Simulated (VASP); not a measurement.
# Be2H3O (P-3m1) in VASP: relaxation of cell and atoms with PBE

Aim: the relaxation of cell and atoms of Be2H3O with PBE.

Everything below comes from runs of VASP 6.6.1. Logs are shortened: lines on timing, memory, paths and dates and some standing lists are left out, and cuts for length are marked.

## 1. The cell of the first run

It takes space group P-3m1 (No. 164, trigonal). Conventional cell: a = 3.359 Å, b = 3.359 Å, c = 5.369 Å, α = 90.00°, β = 90.00°, γ = 120.00°. Within 2.7 Å of Be (site symmetry 3m) lie 7 H at 2.01 to 2.35 Å and 3 O at 2.37 Å. Within 2.8 Å of H (site symmetry 3m) lie 4 Be at 2.01 to 2.11 Å and 6 H at 2.09 to 2.50 Å and 3 O at 2.71 Å. H (site symmetry -3m) has 6 H at 2.09 Å and 6 Be at 2.35 Å and 2 O at 2.68 Å within 2.8 Å. O (site symmetry -3m) has 6 Be at 2.37 Å and 8 H at 2.68 to 2.71 Å within 3.1 Å.

The cell was generated, and may not be a known phase.

## 2. Relaxation of cell and atoms, PBE

Input file INCAR:

```
SYSTEM = Be2H3O
PREC = Accurate
ENCUT = 600
EDIFF = 1E-7
ISMEAR = 0
SIGMA = 0.2
LREAL = .FALSE.
LASPH = .TRUE.
NELM = 120
ALGO = Normal
ISIF = 3
LWAVE = .FALSE.
LCHARG = .FALSE.
GGA = PE
IBRION = 2
NSW = 36
EDIFFG = -0.08
GGA_COMPAT = .FALSE.
NELMIN = 4
```

Input file KPOINTS:

```
Automatic mesh
0
G
  6 6 3
  0 0 0
```

Input file POSCAR:

```
Be2H3O
1.0
    3.3592931200      0.0000000000      0.0000000000
   -1.6796465600      2.9092331800      0.0000000000
    0.0000000000      0.0000000000      5.3685524500
Be H O
2 3 1
Direct
    0.3333333300      0.6666666700      0.2532800100
    0.6666666700      0.3333333300      0.7467199900
    0.3333333300      0.6666666700      0.6470000100
    0.6666666700      0.3333333300      0.3529999900
    0.0000000000      0.0000000000      0.5000000000
    0.0000000000      0.0000000000      0.0000000000
```

Potentials or basis: VASP PAW PBE potentials, release 64 (Be, H, O).

Launch:

```sh
cat potpaw_PBE.64/Be/POTCAR potpaw_PBE.64/H/POTCAR potpaw_PBE.64/O/POTCAR > POTCAR
mpirun -np 1 vasp_std > vasp.out
```

OUTCAR:

```text
SYSTEM = Be2H3O
   PREC = Accurate
   ENCUT = 600
   EDIFF = 1E-7
   ISMEAR = 0
   LREAL = .FALSE.
   LASPH = .TRUE.
   NELM = 120
   ISIF = 3
   GGA = PE
   IBRION = 2
   NSW = 36
   EDIFFG = -0.08
   NELMIN = 4

 ion  position               nearest neighbor table
   1  0.333  0.667  0.253-
   2  0.667  0.333  0.747-
   3  0.333  0.667  0.647-
   4  0.667  0.333  0.353-
   5  0.000  0.000  0.500-
   6  0.000  0.000  0.000-

  LATTYP: Found a hexagonal cell.
 ALAT       =     3.3592931200
 C/A-ratio  =     1.5981196812

  Lattice vectors:

 A1 = (   3.3592931200,   0.0000000000,   0.0000000000)
 A2 = (  -1.6796465600,   2.9092331800,   0.0000000000)
 A3 = (   0.0000000000,   0.0000000000,   5.3685524500)

Analysis of symmetry for initial positions (statically):
=====================================================================
 Subroutine PRICEL returns:
 Original cell was already a primitive cell.

 Routine SETGRP: Setting up the symmetry group for a
 hexagonal supercell.

 Subroutine GETGRP returns: Found 12 space group operations
 (whereof 12 operations were pure point group operations)
 out of a pool of 24 trial point group operations.

The static configuration has the point symmetry D_3d.

Analysis of symmetry for dynamics (positions and initial velocities):
=====================================================================
 Subroutine PRICEL returns:
 Original cell was already a primitive cell.

 Routine SETGRP: Setting up the symmetry group for a
 hexagonal supercell.

 Subroutine GETGRP returns: Found 12 space group operations
 (whereof 12 operations were pure point group operations)
 out of a pool of 24 trial point group operations.

The dynamic configuration has the point symmetry D_3d.

 Subroutine INISYM returns: Found 12 space group operations
 (whereof 12 operations are pure point group operations),
 and found     1 'primitive' translations

----------------------------------------------------------------------------------------

                                     Primitive cell

  volume of cell :      52.4667

  direct lattice vectors                    reciprocal lattice vectors
     3.359293120  0.000000000  0.000000000     0.297681674  0.171866595  0.000000000
    -1.679646560  2.909233180  0.000000000     0.000000000  0.343733190  0.000000000
     0.000000000  0.000000000  5.368552450     0.000000000  0.000000000  0.186269951

  length of vectors
     3.359293120  3.359293119  5.368552450     0.343733189  0.343733190  0.186269951

  position of ions in fractional coordinates (direct lattice)
     0.333333330  0.666666670  0.253280010
     0.666666670  0.333333330  0.746719990
     0.333333330  0.666666670  0.647000010
     0.666666670  0.333333330  0.352999990
     0.000000000  0.000000000  0.500000000
     0.000000000  0.000000000  0.000000000

  ion indices of the primitive-cell ions
   primitive index   ion index
                 1           1
                 2           2
                 3           3
                 4           4
                 5           5
                 6           6

----------------------------------------------------------------------------------------

 KPOINTS: Automatic mesh

Automatic generation of k-mesh.
 Grid dimensions read from file:
 generate k-points for:    6    6    3

 Generating k-lattice:

  Cartesian coordinates                     Fractional coordinates (reciprocal lattice)
     0.049613612  0.028644432  0.000000000     0.166666667  0.000000000  0.000000000
     0.000000000  0.057288865  0.000000000     0.000000000  0.166666667  0.000000000
     0.000000000  0.000000000  0.062089984     0.000000000  0.000000000  0.333333333

  Length of vectors
     0.057288865  0.057288865  0.062089984

  Shift w.r.t. Gamma in fractional coordinates (k-lattice)
     0.000000000  0.000000000  0.000000000

 Subroutine IBZKPT returns following result:
 ===========================================

 Found     17 irreducible k-points:

 Following reciprocal coordinates:
            Coordinates               Weight
  0.000000  0.000000  0.000000      1.000000
  0.166667  0.000000  0.000000      6.000000
  0.333333  0.000000  0.000000      6.000000
  0.500000  0.000000  0.000000      3.000000
  0.166667  0.166667  0.000000      6.000000
  0.333333  0.166667  0.000000     12.000000
[... 9 lines left out ...]
 -0.166667  0.500000  0.333333     12.000000
  0.333333  0.333333  0.333333      4.000000
   k-points           NKPTS =     17   k-points in BZ     NKDIM =     17   number of bands    NBANDS=     10
   number of dos      NEDOS =    301   number of ions     NIONS =      6
   total plane-waves  NPLWV =  37632
   dimension x,y,z NGX =    28 NGY =   28 NGZ =   48
   dimension x,y,z NGXF=    56 NGYF=   56 NGZF=   96
   ions per type =               2   3   1
   NGX,Y,Z   is equivalent  to a cutoff of  13.86, 13.86, 14.86 a.u.
   NGXF,Y,Z  is equivalent  to a cutoff of  27.71, 27.71, 29.73 a.u.
 SYSTEM =  Be2H3O
   PREC   = accura    normal or accurate (medium, high low for compatibility)
   ISTART =      0    job   : 0-new  1-cont  2-samecut
   ICHARG =      2    charge: 1-file 2-atom 10-const
   ISPIN  =      1    spin polarized calculation?
   LNONCOLLINEAR =      F non collinear calculations
   LSORBIT =      F    spin-orbit coupling
   LASPH  =      T    aspherical Exc in radial PAW
   ENCUT  =  600.0 eV  44.10 Ry    6.64 a.u.   6.71  6.71 10.72*2*pi/ulx,y,z
   NELM   =    120;   NELMIN=  4; NELMDL= -5     # of ELM steps
   EDIFF  = 0.1E-06   stopping-criterion for ELM
   LREAL  =      F    real-space projection
   EDIFFG = -.8E-01   stopping-criterion for IOM
   NSW    =     36    number of steps for IOM
   IBRION =      2    ionic relax: 0-MD 1-quasi-New 2-CG
   NFREE  =      1    steps in history (QN), initial steepest desc. (CG)
   ISIF   =      3    stress and relaxation
   ISYM   =      2    0-nonsym 1-usesym 2-fastsym
   POTIM  = 0.5000    time-step for ionic-motion
   TEBEG  =    0.0;   TEEND  =   0.0 temperature during run
   PSTRESS=    0.0 pullay stress
   NELECT =      13.0000    total number of electrons
   NUPDOWN=      -1.0000    fix difference up-down
   EMIN   =  10.00;   EMAX   =-10.00  energy-range for DOS
   EFERMI =   0.00;   METHOD = LEGACY
   ISMEAR =     0;   SIGMA  =   0.20  broadening in eV -4-tet -1-fermi 0-gaus
   EFERMI_NEDOS =   21; number of points for ismear=-14 and -15
   IALGO  =     38    algorithm
   IMIX   =      4    mixing-type and parameters
     AMIX     =   0.40;   BMIX     =  1.00
     AMIX_MAG =   1.60;   BMIX_MAG =  1.00
  volume/ion in A,a.u.               =       8.74        59.01
  Fermi-wavevector in a.u.,A,eV,Ry     =   1.028241  1.943093 14.385150  1.057279
  Thomas-Fermi vector in A             =   2.162227
   LORBIT       =      0    0 simple, 1 ext, 2 COOP (PROOUT), +10 PAW based schemes
   GGA     = PE    functional components
   LHFCALC =     F    Hartree Fock is set to
   AEXX    =    0.0000 exact exchange contribution
   IVDW    =     0    specifies the selected vdW correction
   LEPSILON=     F    determine dielectric tensor
   LRPA    =     F    only Hartree local field effects (RPA)
 conjugate gradient relaxation of ions
 non-spin polarized calculation
 Gauss-broadening in eV      SIGMA  =   0.20
  energy-cutoff  :      600.00
  volume of cell :       52.47
 maximum number of plane-waves:      1785
 NGX is ok and might be reduce to    28
   NGX = 13   NGY = 13   NGZ = 21

--------------------------------------- Ionic step        1  -------------------------------------------

 number of electron      12.9999998 magnetization

 Free energy of the ion-electron system (eV)
  ---------------------------------------------------
  ext. energy  EPLUGINS =         0.00000000
  ---------------------------------------------------
  free energy    TOTEN  =       -19.59011757 eV

  energy without entropy =      -19.56837248  energy(sigma->0) =      -19.57924503

 E-fermi :   1.4820     XC(G=0):  -9.1377

 val. band max:        1.4138048072   @ k =   0.1667   0.0000   0.0000
 cond. band min:       1.4995373613   @ k =   0.5000   0.0000   0.3333
 fundamental gap:      0.0857325541
 Fermi energy:         1.4820184148

 k-point     1 :       0.0000    0.0000    0.0000
  band No.  band energies     occupation
      1     -15.2793      2.00000
      2      -7.0579      2.00000
      3      -3.5346      2.00000
      4       0.1348      2.00000
      5       0.1348      2.00000
      6       1.6581      0.21303
      7       2.3930      0.00000
      8       5.3563      0.00000
      9       7.3232      0.00000
     10       7.3314      0.00000
[... 319 lines left out ...]
  FREE ENERGIE OF THE ION-ELECTRON SYSTEM (eV)
  ---------------------------------------------------
  free  energy   TOTEN  =       -23.2020006404 eV

  energy  without entropy=      -23.1895692754  energy(sigma->0) =      -23.19578496

 E-fermi :  11.4307     XC(G=0): -13.1313

 val. band max:       11.4091292003   @ k =   0.5000   0.0000   0.3333
 cond. band min:      11.9255245140   @ k =   0.3333   0.0000   0.0000
 fundamental gap:      0.5163953137
 Fermi energy:        11.4306987950

 k-point     1 :       0.0000    0.0000    0.0000
  band No.  band energies     occupation
      1     -14.4303      2.00000
      2      -5.0277      2.00000
      3      -1.0878      2.00000
      4       7.1081      2.00000
      5       7.1081      2.00000
      6      10.9915      1.99810
      7      18.2353      0.00000
      8      22.8588      0.00000
      9      22.8588      0.00000
     10      23.7769      0.00000
[... 196 lines left out ...]
 k-point    17 :       0.3333    0.3333    0.3333
  band No.  band energies     occupation
      1     -10.5117      2.00000
      2      -0.6184      2.00000
      3      -0.6184      2.00000
      4       1.1478      2.00000
      5       5.5688      2.00000
      6       5.5688      2.00000
      7       8.2165      2.00000
      8      17.0330      0.00000
      9      17.0330      0.00000
     10      18.7641      0.00000

[... ionic steps 4 to 15 ...]

--------------------------------------- Ionic step       16  -------------------------------------------

 number of electron      13.0000000 magnetization

------------------------ aborting loop because EDIFF is reached ----------------------------------------

  FORCE on cell =-STRESS in cart. coord.  units (eV):
  Direction    XX          YY          ZZ          XY          YZ          ZX
  --------------------------------------------------------------------------------------
  -------------------------------------------------------------------------------------
  Total       -0.4864154     -0.4864154      0.5437823      0.0000000      0.0000000     -0.0000000
  in kB      -25.2082664    -25.2082664     28.1812798      0.0000000      0.0000000     -0.0000000
  external PRESSURE =      -7.4117510 kB  Pullay stress =       0.0000000 kB
[... 65 lines left out ...]
  energy  without entropy=      -24.4799175141  energy(sigma->0) =      -24.48306046

--------------------------------------- Ionic step       18  -------------------------------------------

 number of electron      13.0000001 magnetization

 Free energy of the ion-electron system (eV)
  ---------------------------------------------------
  ext. energy  EPLUGINS =         0.00000000
  ---------------------------------------------------
  free energy    TOTEN  =       -24.49029179 eV

  energy without entropy =      -24.48400985  energy(sigma->0) =      -24.48715082

 E-fermi :   6.3777     XC(G=0): -11.0210

 val. band max:        5.4914858424   @ k =  -0.1667   0.5000   0.3333
 cond. band min:       6.3777314106   @ k =   0.3333   0.0000   0.3333
 fundamental gap:      0.8862455683
 Fermi energy:         6.3776535724

 k-point     1 :       0.0000    0.0000    0.0000
  band No.  band energies     occupation
      1     -16.7044      2.00000
      2      -5.5930      2.00000
      3      -4.4664      2.00000
      4       2.3013      2.00000
      5       2.3013      2.00000
      6       2.4198      2.00000
      7       7.9961      0.00000
      8      13.0055      0.00000
      9      16.6586      0.00000
     10      16.6586      0.00000
[... 239 lines left out ...]
  FREE ENERGIE OF THE ION-ELECTRON SYSTEM (eV)
  ---------------------------------------------------
  free  energy   TOTEN  =       -24.4902917884 eV

  energy  without entropy=      -24.4840098508  energy(sigma->0) =      -24.48715082

 reached required accuracy - stopping structural energy minimisation
```

Wall time 3.1 min (1 thread of Intel Xeon 8481C, shared host); peak memory 0.2 GiB.

What came out:

| Property | Result |
| --- | --- |
| Free energy | -24.4903 eV |
| Relaxed volume | 5.14 Å³/atom |
| Relaxed cell | a = 2.542 Å, b = 2.542 Å, c = 5.512 Å, α = 90.00°, β = 90.00°, γ = 120.00° |
| Space group after relaxing (to 0.1 Å) | P-3m1 (No. 164) |
| Pressure after relaxing | 0.5 GPa |
| Largest force after relaxing | 0.057 eV/Å |
| Band gap on the k mesh | zero (an odd number of electrons rules out a gap without spin polarisation) |

Forces in eV/Å, atoms in the order of the input:
```
Be   0.000  0.000 -0.057
Be   0.000  0.000  0.057
H    0.000  0.000 -0.017
H    0.000  0.000  0.017
H    0.000  0.000  0.000
O    0.000  0.000  0.000
```

Final structure:
```cif
data_structure
_symmetry_space_group_name_H-M 'P 1'
_symmetry_Int_Tables_number 1
_cell_length_a 2.5423
_cell_length_b 2.5423
_cell_length_c 5.5118
_cell_angle_alpha 90.000
_cell_angle_beta 90.000
_cell_angle_gamma 120.000
_cell_volume 30.85
loop_
_atom_site_label
_atom_site_type_symbol
_atom_site_fract_x
_atom_site_fract_y
_atom_site_fract_z
_atom_site_occupancy
Be1 Be 0.33333 0.66667 0.19177 1
Be2 Be 0.66667 0.33333 0.80823 1
H1 H 0.33333 0.66667 0.65584 1
H2 H 0.66667 0.33333 0.34416 1
H3 H 0.00000 0.00000 0.50000 1
O1 O 0.00000 0.00000 0.00000 1
```

Caveat: the k points lie up to 0.48 Å⁻¹ apart in the final cell, too coarse for converged energies and pressures of a metal; the volume moved by over 15 % at a fixed basis, so the end points are rough; an odd number of electrons without spin polarisation forces a metal; a magnetic or distorted state may lie lower; the relaxation stopped at a loose force limit of 0.08 eV/Å, so its end isn't a converged minimum.

The gap in the log of VASP goes by the Fermi energy; the results here count the filled bands.